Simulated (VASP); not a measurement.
# TiN (Fm-3m) in VASP: single point with PBEsol

Aim: the single point of TiN with PBEsol.

Everything below comes from runs of VASP 6.6.1. Logs are shortened: lines on timing, memory, paths and dates and some standing lists are left out, and cuts for length are marked.

## (1) The cell of the first run

It takes space group Fm-3m (No. 225, cubic). The conventional cell has a = 4.204 Å, b = 4.204 Å, c = 4.204 Å, α = 90.00°, β = 90.00°, γ = 90.00°. Within 2.8 Å of Ti (site symmetry m-3m) lie 6 N at 2.10 Å. N (site symmetry m-3m) has 6 Ti at 2.10 Å within 2.8 Å.

## (2) Single point, PBEsol

The input, INCAR:

```
SYSTEM = TiN
PREC = Accurate ; ENCUT = 600
EDIFF = 1E-6 ; ISMEAR = 0
SIGMA = 0.1 ; LREAL = .False.
LASPH = .True. ; NELM = 120
ALGO = Normal ; ISIF = 2
LWAVE = .False. ; LCHARG = .False.
GGA = PS ; NBANDS = 16
GGA_COMPAT = .False.
```

The input, KPOINTS:

```
regular mesh
0
Gamma
  26 26 26
  0 0 0
```

The input, POSCAR:

```
TiN
1.0
    0.0000000000      2.1019666370      2.1019666370
    2.1019666370      0.0000000000      2.1019666370
    2.1019666370      2.1019666370      0.0000000000
Ti N
1 1
Direct
    0.0000000000      0.0000000000      0.0000000000
    0.5000000000      0.5000000000      0.5000000000
```

Potentials or basis: VASP PAW PBE potentials, release 64 (Ti_sv, N).

Run with:

```bash
> cat potpaw_PBE.64/Ti_sv/POTCAR potpaw_PBE.64/N/POTCAR > POTCAR
> mpirun -np 1 vasp_std > vasp.out
```

OUTCAR:

```text
SYSTEM = TiN
   PREC = Accurate
   ENCUT = 600
   EDIFF = 1E-6
   ISMEAR = 0
   LREAL = .False.
   LASPH = .True.
   NELM = 120
   ISIF = 2
   GGA = PS

 ion  position               nearest neighbor table
   1  0.000  0.000  0.000-   2 2.10   2 2.10   2 2.10   2 2.10   2 2.10   2 2.10
   2  0.500  0.500  0.500-   1 2.10   1 2.10   1 2.10   1 2.10   1 2.10   1 2.10

  LATTYP: Found a face centered cubic cell.
 ALAT       =     4.2039332740

  Lattice vectors:

 A1 = (   0.0000000000,   2.1019666370,   2.1019666370)
 A2 = (   2.1019666370,   0.0000000000,   2.1019666370)
 A3 = (   2.1019666370,   2.1019666370,   0.0000000000)

Analysis of symmetry for initial positions (statically):
=====================================================================
 Subroutine PRICEL returns:
 Original cell was already a primitive cell.

 Routine SETGRP: Setting up the symmetry group for a
 face centered cubic supercell.

 Subroutine GETGRP returns: Found 48 space group operations
 (whereof 48 operations were pure point group operations)
 out of a pool of 48 trial point group operations.

The static configuration has the point symmetry O_h .

Analysis of symmetry for dynamics (positions and initial velocities):
=====================================================================
 Subroutine PRICEL returns:
 Original cell was already a primitive cell.

 Routine SETGRP: Setting up the symmetry group for a
 face centered cubic supercell.

 Subroutine GETGRP returns: Found 48 space group operations
 (whereof 48 operations were pure point group operations)
 out of a pool of 48 trial point group operations.

The dynamic configuration has the point symmetry O_h .

 Subroutine INISYM returns: Found 48 space group operations
 (whereof 48 operations are pure point group operations),
 and found     1 'primitive' translations

----------------------------------------------------------------------------------------

                                     Primitive cell

  volume of cell :      18.5741

  direct lattice vectors                    reciprocal lattice vectors
     0.000000000  2.101966637  2.101966637    -0.237872472  0.237872472  0.237872472
     2.101966637  0.000000000  2.101966637     0.237872472 -0.237872472  0.237872472
     2.101966637  2.101966637  0.000000000     0.237872472  0.237872472 -0.237872472

  length of vectors
     2.972629726  2.972629726  2.972629726     0.412007207  0.412007207  0.412007207

  position of ions in fractional coordinates (direct lattice)
     0.000000000  0.000000000  0.000000000
     0.500000000  0.500000000  0.500000000

  ion indices of the primitive-cell ions
   primitive index   ion index
                 1           1
                 2           2

----------------------------------------------------------------------------------------

 KPOINTS: regular mesh

Automatic generation of k-mesh.
 Grid dimensions read from file:
 generate k-points for:   26   26   26

 Generating k-lattice:

  Cartesian coordinates                     Fractional coordinates (reciprocal lattice)
    -0.009148941  0.009148941  0.009148941     0.038461538  0.000000000  0.000000000
     0.009148941 -0.009148941  0.009148941     0.000000000  0.038461538  0.000000000
     0.009148941  0.009148941 -0.009148941     0.000000000  0.000000000  0.038461538

  Length of vectors
     0.015846431  0.015846431  0.015846431

  Shift w.r.t. Gamma in fractional coordinates (k-lattice)
     0.000000000  0.000000000  0.000000000

 Subroutine IBZKPT returns following result:
 ===========================================

 Found    511 irreducible k-points:

 Following reciprocal coordinates:
            Coordinates               Weight
  0.000000  0.000000  0.000000      1.000000
  0.038462  0.000000  0.000000      8.000000
  0.076923  0.000000  0.000000      8.000000
  0.115385  0.000000  0.000000      8.000000
  0.153846  0.000000  0.000000      8.000000
  0.192308  0.000000  0.000000      8.000000
[... 16 lines left out ...]
  0.346154  0.038462  0.000000     24.000000
  0.384615  0.038462  0.000000     24.000000
 [... further k-points ...]
   k-points           NKPTS =    511   k-points in BZ     NKDIM =    511   number of bands    NBANDS=     16
   number of dos      NEDOS =    301   number of ions     NIONS =      2
   total plane-waves  NPLWV =  13824
   dimension x,y,z NGX =    24 NGY =   24 NGZ =   24
   dimension x,y,z NGXF=    48 NGYF=   48 NGZF=   48
   ions per type =               1   1
   NGX,Y,Z   is equivalent  to a cutoff of  13.42, 13.42, 13.42 a.u.
   NGXF,Y,Z  is equivalent  to a cutoff of  26.84, 26.84, 26.84 a.u.
 SYSTEM =  TiN
   PREC   = accura    normal or accurate (medium, high low for compatibility)
   ISTART =      0    job   : 0-new  1-cont  2-samecut
   ICHARG =      2    charge: 1-file 2-atom 10-const
   ISPIN  =      1    spin polarized calculation?
   LNONCOLLINEAR =      F non collinear calculations
   LSORBIT =      F    spin-orbit coupling
   LASPH  =      T    aspherical Exc in radial PAW
   ENCUT  =  600.0 eV  44.10 Ry    6.64 a.u.   5.94  5.94  5.94*2*pi/ulx,y,z
   NELM   =    120;   NELMIN=  2; NELMDL= -5     # of ELM steps
   EDIFF  = 0.1E-05   stopping-criterion for ELM
   LREAL  =      F    real-space projection
   EDIFFG = 0.1E-04   stopping-criterion for IOM
   NSW    =      0    number of steps for IOM
   IBRION =     -1    ionic relax: 0-MD 1-quasi-New 2-CG
   NFREE  =      0    steps in history (QN), initial steepest desc. (CG)
   ISIF   =      2    stress and relaxation
   ISYM   =      2    0-nonsym 1-usesym 2-fastsym
   POTIM  = 0.5000    time-step for ionic-motion
   TEBEG  =    0.0;   TEEND  =   0.0 temperature during run
   PSTRESS=    0.0 pullay stress
   NELECT =      17.0000    total number of electrons
   NUPDOWN=      -1.0000    fix difference up-down
   EMIN   =  10.00;   EMAX   =-10.00  energy-range for DOS
   EFERMI =   0.00;   METHOD = LEGACY
   ISMEAR =     0;   SIGMA  =   0.10  broadening in eV -4-tet -1-fermi 0-gaus
   EFERMI_NEDOS =   21; number of points for ismear=-14 and -15
   IALGO  =     38    algorithm
   IMIX   =      4    mixing-type and parameters
     AMIX     =   0.40;   BMIX     =  1.00
     AMIX_MAG =   1.60;   BMIX_MAG =  1.00
  volume/ion in A,a.u.               =       9.29        62.67
  Fermi-wavevector in a.u.,A,eV,Ry     =   1.589481  3.003683 34.374434  2.526450
  Thomas-Fermi vector in A             =   2.688324
   LORBIT       =      0    0 simple, 1 ext, 2 COOP (PROOUT), +10 PAW based schemes
   GGA     = PS    functional components
   LHFCALC =     F    Hartree Fock is set to
   AEXX    =    0.0000 exact exchange contribution
   IVDW    =     0    specifies the selected vdW correction
   LEPSILON=     F    determine dielectric tensor
   LRPA    =     F    only Hartree local field effects (RPA)
 non-spin polarized calculation
 Gauss-broadening in eV      SIGMA  =   0.10
  energy-cutoff  :      600.00
  volume of cell :       18.57
 maximum number of plane-waves:       636
   NGX = 11   NGY = 11   NGZ = 11

 number of electron      16.9999998 magnetization

 Free energy of the ion-electron system (eV)
  ---------------------------------------------------
  ext. energy  EPLUGINS =         0.00000000
  ---------------------------------------------------
  free energy    TOTEN  =       -20.78428867 eV

  energy without entropy =      -20.78045515  energy(sigma->0) =      -20.78237191

 E-fermi :  11.6733     XC(G=0): -13.3717

 val. band max:       11.6713414751   @ k =  -0.1923   0.1154   0.0385
 cond. band min:      11.6748340533   @ k =   0.2308   0.0385   0.0000
 fundamental gap:      0.0034925782
 Fermi energy:        11.6733049407

 k-point     1 :       0.0000    0.0000    0.0000
  band No.  band energies     occupation
      1     -45.8931      2.00000
      2     -21.9526      2.00000
      3     -21.9526      2.00000
      4     -21.9526      2.00000
      5      -5.5280      2.00000
      6       9.6245      2.00000
[... 8 lines left out ...]
     15      24.8139      0.00000
     16      31.7671      0.00000

 k-point     2 :       0.0385    0.0000    0.0000
  band No.  band energies     occupation
      1     -45.8915      2.00000
      2     -21.9637      2.00000
      3     -21.9535      2.00000
      4     -21.9535      2.00000
      5      -5.4972      2.00000
      6       9.4275      2.00000
[... 8 lines left out ...]
     15      24.8461      0.00000
     16      31.7174      0.00000

 k-point     3 :       0.0769    0.0000    0.0000
  band No.  band energies     occupation
      1     -45.8868      2.00000
      2     -21.9966      2.00000
      3     -21.9561      2.00000
      4     -21.9561      2.00000
      5      -5.4058      2.00000
      6       8.9600      2.00000
[... 8 lines left out ...]
     15      24.9250      0.00000
     16      31.5979      0.00000

 k-point     4 :       0.1154    0.0000    0.0000
  band No.  band energies     occupation
      1     -45.8792      2.00000
      2     -22.0487      2.00000
      3     -21.9604      2.00000
      4     -21.9604      2.00000
      5      -5.2574      2.00000
      6       8.3641      2.00000
[... 8 lines left out ...]
     15      25.0018      0.00000
     16      31.3558      0.00000

 k-point     5 :       0.1538    0.0000    0.0000
  band No.  band energies     occupation
      1     -45.8691      2.00000
      2     -22.1167      2.00000
      3     -21.9660      2.00000
      4     -21.9660      2.00000
      5      -5.0574      2.00000
      6       7.7073      2.00000
[... 8 lines left out ...]
     15      25.0167      0.00000
     16      30.9749      0.00000

 k-point     6 :       0.1923    0.0000    0.0000
  band No.  band energies     occupation
      1     -45.8572      2.00000
      2     -22.1963      2.00000
      3     -21.9726      2.00000
      4     -21.9726      2.00000
      5      -4.8134      2.00000
      6       7.0272      2.00000
[... 8 lines left out ...]
     15      24.9403      0.00000
     16      30.4509      0.00000

 k-point     7 :       0.2308    0.0000    0.0000
  band No.  band energies     occupation
      1     -45.8441      2.00000
      2     -22.2823      2.00000
      3     -21.9799      2.00000
      4     -21.9799      2.00000
      5      -4.5346      2.00000
      6       6.3499      2.00000
[... 8 lines left out ...]
     15      24.8103      0.00000
     16      29.8138      0.00000

 k-point     8 :       0.2692    0.0000    0.0000
  band No.  band energies     occupation
      1     -45.8305      2.00000
      2     -22.3698      2.00000
      3     -21.9873      2.00000
      4     -21.9873      2.00000
      5      -4.2323      2.00000
      6       5.6961      2.00000
[... 8 lines left out ...]
     15      24.7202      0.00000
     16      29.1162      0.00000

 k-point     9 :       0.3077    0.0000    0.0000
  band No.  band energies     occupation
      1     -45.8174      2.00000
      2     -22.4536      2.00000
      3     -21.9945      2.00000
      4     -21.9945      2.00000
      5      -3.9203      2.00000
      6       5.0847      2.00000
[... 8 lines left out ...]
     15      24.7566      0.00000
     16      28.4135      0.00000
[... 172 lines left out ...]
 k-point    19 :       0.1923    0.0385    0.0000
  band No.  band energies     occupation
      1     -45.8601      2.00000
      2     -22.1709      2.00000
      3     -21.9800      2.00000
      4     -21.9680      2.00000
      5      -4.8795      2.00000
      6       7.1385      2.00000
[... 8 lines left out ...]
     15      24.9974      0.00000
     16      30.3530      0.00000

 k-point    20 :       0.2308    0.0385    0.0000
  band No.  band energies     occupation
      1     -45.8474      2.00000
      2     -22.2544      2.00000
      3     -21.9877      2.00000
      4     -21.9746      2.00000
      5      -4.6146      2.00000
      6       6.5018      2.00000
[... 8 lines left out ...]
     15      24.8724      0.00000
     16      29.7773      0.00000

 k-point    21 :       0.2692    0.0385    0.0000
  band No.  band energies     occupation
      1     -45.8340      2.00000
      2     -22.3409      2.00000
      3     -21.9954      2.00000
      4     -21.9821      2.00000
      5      -4.3229      2.00000
      6       5.8698      2.00000
[... 8 lines left out ...]
     15      24.7509      0.00000
     16      29.1413      0.00000

 k-point    22 :       0.3077    0.0385    0.0000
  band No.  band energies     occupation
      1     -45.8207      2.00000
      2     -22.4253      2.00000
      3     -22.0024      2.00000
      4     -21.9900      2.00000
      5      -4.0171      2.00000
      6       5.2654      2.00000
[... 8 lines left out ...]
     15      24.7299      0.00000
     16      28.4892      0.00000

 k-point    23 :       0.3462    0.0385    0.0000
  band No.  band energies     occupation
      1     -45.8083      2.00000
      2     -22.5031      2.00000
      3     -22.0084      2.00000
      4     -21.9978      2.00000
      5      -3.7127      2.00000
      6       4.7103      2.00000
[... 8 lines left out ...]
     15      24.8550      0.00000
     16      27.8654      0.00000

 k-point    24 :       0.3846    0.0385    0.0000
  band No.  band energies     occupation
      1     -45.7974      2.00000
      2     -22.5700      2.00000
      3     -22.0131      2.00000
      4     -22.0052      2.00000
      5      -3.4285      2.00000
      6       4.2262      2.00000
[... 8 lines left out ...]
     15      25.0921      0.00000
     16      27.3114      0.00000

 [... further k-points ...]
[... 5 lines left out ...]
  --------------------------------------------------------------------------------------
  -------------------------------------------------------------------------------------
  Total        0.0380269      0.0380269      0.0380269      0.0000000      0.0000000     -0.0000000
  in kB        3.2801507      3.2801507      3.2801507      0.0000000      0.0000000     -0.0000000
  external PRESSURE =       3.2801507 kB  Pullay stress =       0.0000000 kB

 VOLUME and BASIS-vectors are now :
 -----------------------------------------------------------------------------
  energy-cutoff  :      600.00
  volume of cell :       18.57
      direct lattice vectors                 reciprocal lattice vectors
     0.000000000  2.101966637  2.101966637    -0.237872472  0.237872472  0.237872472
     2.101966637  0.000000000  2.101966637     0.237872472 -0.237872472  0.237872472
     2.101966637  2.101966637  0.000000000     0.237872472  0.237872472 -0.237872472

 POSITION                                       TOTAL-FORCE (eV/Angst)
 -----------------------------------------------------------------------------------
      0.00000      0.00000      0.00000        -0.000000     -0.000000     -0.000000
      2.10197      2.10197      2.10197         0.000000      0.000000      0.000000
 -----------------------------------------------------------------------------------
    total drift:                                0.000000     -0.000000     -0.000000

  FREE ENERGIE OF THE ION-ELECTRON SYSTEM (eV)
  ---------------------------------------------------
  free  energy   TOTEN  =       -20.7842886691 eV

  energy  without entropy=      -20.7804551499  energy(sigma->0) =      -20.78237191
```

It took 1.8 min on 1 thread of Intel Xeon (Emerald Rapids), shared host; peak memory 0.3 GiB.

Results:

```yaml
Free_energy: -20.7843 eV
Pressure: 0.3 GPa
Band_gap_on_the_k_mesh: zero (an odd number of electrons rules out a gap without spin polarisation)
```

Caveat: the PAW data sets were made with another functional, which shifts forces and pressure a little; an odd number of electrons without spin polarisation forces a metal; a magnetic or distorted state may lie lower.
